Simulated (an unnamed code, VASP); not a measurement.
One calculation of Si7Mo, two programs

```xyz
8
Lattice="-2.4202 2.7124 0.0572 -2.4495 -2.7388 0.0234 -0.1996 0.0567 9.1187" Properties=species:S:1:pos:R:3 pbc="T T T"
Si   -3.7327   -0.8271    6.8506
Si   -1.3535   -0.8697    2.3062
Si   -1.4324   -1.3209    6.8636
Si   -3.7385   -1.5325    2.3306
Si   -2.5547   -0.9880    9.1257
Si   -1.2618    0.2208    5.1258
Si   -3.7466    0.2827    4.2105
Mo   -2.6753    1.7135    9.0814
```

Change from the starting cell: cell x1, atoms moved at random (sigma 0.1 Å) and cell strained at random (1.5 %), then relaxed without symmetry.

Alike in both runs: task relaxation of cell and atoms; functional PBE; k mesh 6 × 6 × 4; occupations gaussian, width 0.2 eV; no spin polarisation.

|  | VASP | unnamed code |
| --- | --- | --- |
| version | VASP 6.6.1 | unnamed code |
| potentials or method | VASP PAW PBE potentials, release 64 (Si, Mo_sv) | scalar-relativistic, plane waves, PAW |
| plane-wave cutoff (eV) | 600 | 420 |
| valence electrons in the cell | 42 | 42 |

VASP gave:

| Quantity | Value |
| --- | --- |
| gap on the k mesh at the Fermi level, each at its own relaxed structure (eV) | none |
| relaxed volume (Å³/atom) | 15.55 |
| relaxed length of the cell vector where the two differ most in proportion (Å) | 9.224 |

**Question.** Estimate the unnamed code's values.

**Answer.** gap on the k mesh at the Fermi level, each at its own relaxed structure (eV): none; relaxed volume (Å³/atom): 15.55; relaxed length of the cell vector where the two differ most in proportion (Å): 9.228.

A gap of «none» marks a metal or a gap that the smearing closes.

Cost of the runs:

|  | VASP | unnamed code |
| --- | --- | --- |
| wall time | not given | 113 s |
| run on | 1 core | 1 thread |
| processor | Intel Xeon Platinum 8259CL (Skylake/Cascade Lake) | Intel Xeon Platinum 8488C (Sapphire Rapids) |
| launch command | `mpirun -np 1 vasp_std > vasp.out` | `dft run input.yaml --threads 1 --pin off --max-ram 2560MiB --backend cpu --events-out ev --progress --plain --runs-dir out` |

Each time is that of a single run on a host shared with other jobs, which can slow it. The unnamed code's time covers its whole relaxation, of 7 steps. The unnamed code was a development build.
